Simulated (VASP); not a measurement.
Wanted: the native input for a VASP 6.6.1 run.

```yaml
Task: single point
Functional: PBE
Dispersion: D3(BJ)
Potentials_or_basis: VASP PAW PBE potentials, release 64 (Ga_d, N)
Cutoff: 520 eV
k_mesh: 9 × 9 × 1
Occupations: gaussian, width 0.05 eV
Spin: no spin polarisation
Dipole_correction: yes
Further_INCAR_settings: ALGO = Normal; EDIFF = 1e-06; NBANDS = 26; NELMDL = -8
```

The structure of GaN lies in POSCAR:

```
GaN
1.0
    3.2065728721      0.0000000000      0.0000000000
   -1.6032864360      2.7769735663      0.0000000000
    0.0000000000      0.0000000000     17.5000000000
Ga N
2 2
Direct
    0.3333333333      0.6666666667      0.2571428571
    0.3333333333      1.0000000000      0.4533462474
    0.6666666667      0.3333333333      0.2560634191
    0.6666666667      0.6666666667      0.4544162728
```

The input as run:

INCAR

```
PREC     = Accurate       # precision mode
ENCUT    = 520            # plane-wave cutoff, eV
EDIFF    = 1E-6           # SCF threshold, eV
ISMEAR   = 0              # smearing method
SIGMA    = 0.05           # smearing width, eV
LREAL    = False          # projectors in reciprocal space
LASPH    = True           # aspherical terms in the spheres
NELM     = 120            # most SCF steps
ALGO     = Normal         # electronic algorithm
ISIF     = 2              # what is computed and relaxed
LWAVE    = False          # write WAVECAR
LCHARG   = False          # write CHGCAR
LDIPOL   = True         
IDIPOL   = 3            
DIPOL    = 0.5 0.5 0.355
GGA      = PE             # functional
IVDW     = 12             # dispersion correction
NBANDS   = 26             # bands
GGA_COMPAT= False        
NELMDL   = -8
```

KPOINTS

```
regular mesh
0
Gamma
  9 9 1
```

Potentials or basis: VASP PAW PBE potentials, release 64 (Ga_d, N).

Launch:

```bash
$ cat potpaw_PBE.64/Ga_d/POTCAR potpaw_PBE.64/N/POTCAR > POTCAR
$ mpirun -np 1 vasp_std > vasp.out
```

It gave:

```json
{
 "Largest force": "0.099 eV/Å",
 "Band gap on the k mesh": "1.71 eV (least direct gap 2.14 eV)",
 "Dispersion energy per atom": "-0.133 eV"
}
```

Wall time 3.9 min on 1 thread of Intel Xeon 8259CL, with other jobs on the host, peak memory 0.31 GiB.
